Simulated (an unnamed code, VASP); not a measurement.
**Two plane-wave programs on MnAl3**

File POSCAR:

```
MnAl3
1.0
    0.0000000000      3.0078250317      3.0078250317
    3.0078250317      0.0000000000      3.0078250317
    3.0078250317      3.0078250317      0.0000000000
Al Mn
3 1
Direct
    0.2500000000      0.2500000000      0.2500000000
    0.7500000000      0.7500000000      0.7500000000
    0.5000000000      0.5000000000      0.5000000000
    0.0000000000      0.0000000000      0.0000000000
```

File INCAR.step1:

```
PREC = Accurate
ENCUT = 520
ISMEAR = 0
SIGMA = 0.1
LREAL = False
LASPH = True
NELM = 80
NBANDS = 19
GGA = PE
ALGO = Normal
EDIFF = 1E-4
LWAVE = True
LCHARG = False
```

Contents of INCAR.step2:

```
PREC = Accurate
ENCUT = 520
EDIFF = 1E-6
ISMEAR = 0
SIGMA = 0.1
LREAL = False
LASPH = True
NELM = 80
ALGO = Normal
ISIF = 2
LWAVE = False
LCHARG = False
METAGGA = R2SCAN
LMIXTAU = True
NBANDS = 19
ISTART = 1
```

KPOINTS

```
regular mesh
0
Gamma
  12 12 12
```

Input for the unnamed code:

```yaml
crystal:
  lattice:
    - [0.0, 3.0078250317, 3.0078250317]
    - [3.0078250317, 0.0, 3.0078250317]
    - [3.0078250317, 3.0078250317, 0.0]
  atoms:
    - { symbol: Al, position: [0.25, 0.25, 0.25] }
    - { symbol: Al, position: [0.75, 0.75, 0.75] }
    - { symbol: Al, position: [0.5, 0.5, 0.5] }
    - { symbol: Mn, position: [0.0, 0.0, 0.0] }
basis:
  ecutwfc: 500
kpoints:
  mp_grid: { grid: [12, 12, 12] }
hamiltonian:
  xc: r2scan
scf:
  occupations: { method: gaussian, width: 0.1 }
  lower_state_search: "off"
output:
  forces: true
  stress: true
  eigenvalues: true
```

Alike in both runs: task single point; functional r2SCAN; k mesh 12 × 12 × 12; occupations gaussian, width 0.1 eV; no spin polarisation.

|  | VASP | unnamed code |
| --- | --- | --- |
| version | VASP 6.6.1 | unnamed code |
| potentials or method | VASP PAW PBE potentials, release 64 (Al, Mn_pv) | scalar-relativistic, plane waves, PAW |
| plane-wave cutoff (eV) | 520 | 500 |
| valence electrons in the cell | 22 | 24 |

```csv
,VASP,unnamed code,unnamed code less VASP
gap on the k mesh at the Fermi level (eV),none,none,-
pressure (GPa),-2.3,-2.0,+0.29
```

VASP's potentials were made for PBE, not for r2SCAN. A gap of «none» marks a metal or a gap that the smearing closes. VASP's potentials hold 22 valence electrons a cell and the unnamed code's 24, so a difference there can come from the potentials and not from the codes.

Cost of the runs:

|  | unnamed code | VASP |
| --- | --- | --- |
| wall time | 13 s | not given |
| run on | 1 thread | 1 core |
| processor | Arm Neoverse V1 | Intel Xeon 6975P-C (Granite Rapids) |
| launch command | `dft run input.yaml --threads 1 --pin off --max-ram 2560MiB --backend cpu --events-out ev --progress --plain --runs-dir out` | `mpirun -np 1 vasp_std > vasp.out` |

Each run was timed once on a host shared with other jobs, which can slow it. A time includes anything else that the run computed. The unnamed code was a development build.
